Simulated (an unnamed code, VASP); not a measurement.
# Na in VASP and in the unnamed code

INCAR

```
PREC = Accurate
ENCUT = 520
EDIFF = 1E-8
ISMEAR = -1
SIGMA = 0.05
LREAL = F
LASPH = T
NELM = 60
ALGO = Normal
ISIF = 2
LWAVE = F
LCHARG = F
GGA = PE
LEFG = T
NBANDS = 10
```

Contents of KPOINTS:

```
regular mesh
0
Gamma
  12 12 12
```

File POSCAR:

```
Na
1.0
   -2.1386750000      2.1386750000      2.1175000000
    2.1386750000     -2.1386750000      2.1175000000
    2.1386750000      2.1386750000     -2.1175000000
Na
1
Direct
    0.0000000000      0.0000000000      0.0000000000
```

Input for the unnamed code:

```yaml
crystal:
  lattice:
    - [-2.138675, 2.138675, 2.1175]
    - [2.138675, -2.138675, 2.1175]
    - [2.138675, 2.138675, -2.1175]
  atoms:
    - { symbol: Na, position: [0.0, 0.0, 0.0] }
kpoints:
  mp_grid: { grid: [12, 12, 12] }
scf:
  occupations: { method: fermi_dirac, width: 0.05 }
hamiltonian:
  xc: pbe
  pseudopotentials: { kind: paw }
output:
  forces: true
  stress: true
  eigenvalues: true
  efg: { contact_densities: true }
```

Change from the starting cell: equal xx and yy strain of +1 %, PAW files.

Alike in both runs: task electric field gradients; functional PBE; k mesh 12 × 12 × 12; occupations fermi-dirac, width 0.05 eV; no spin polarisation.

|  | VASP | unnamed code |
| --- | --- | --- |
| version | VASP 6.6.1 | unnamed code |
| potentials or method | VASP PAW PBE potentials, release 64 (Na_pv) | PAW with the unnamed code's default frozen-core files, scalar-relativistic |
| plane-wave cutoff (eV) | 520 | 420 |
| valence electrons in the cell | 7 | 9 |

|  | VASP | unnamed code | unnamed code less VASP |
| --- | --- | --- | --- |
| pressure (GPa) | -0.3 | -0.3 | 0.00 |

With one functional, cell and mesh, what is left measures potentials, basis and numerics. VASP's potentials hold 7 valence electrons a cell and the unnamed code's 9, so a difference there can come from the potentials and not from the codes.

Time and hardware:

|  | VASP | unnamed code |
| --- | --- | --- |
| wall time | not given | 2.8 s |
| run on | 1 core | 1 thread |
| processor | Intel Xeon Platinum 8488C (Sapphire Rapids) | AMD EPYC 7B13 (Zen 3) |
| launch command | `mpirun -np 1 vasp_std > vasp.out` | `dft run input.yaml --threads 1 --pin off --max-ram 3072MiB --backend cpu --events-out ev --progress --plain --runs-dir out` |

Each run was timed once on a shared host, so it is rough. A run may also have computed things that aren't shown. The unnamed code was a development build. These times show the scale of the cost.
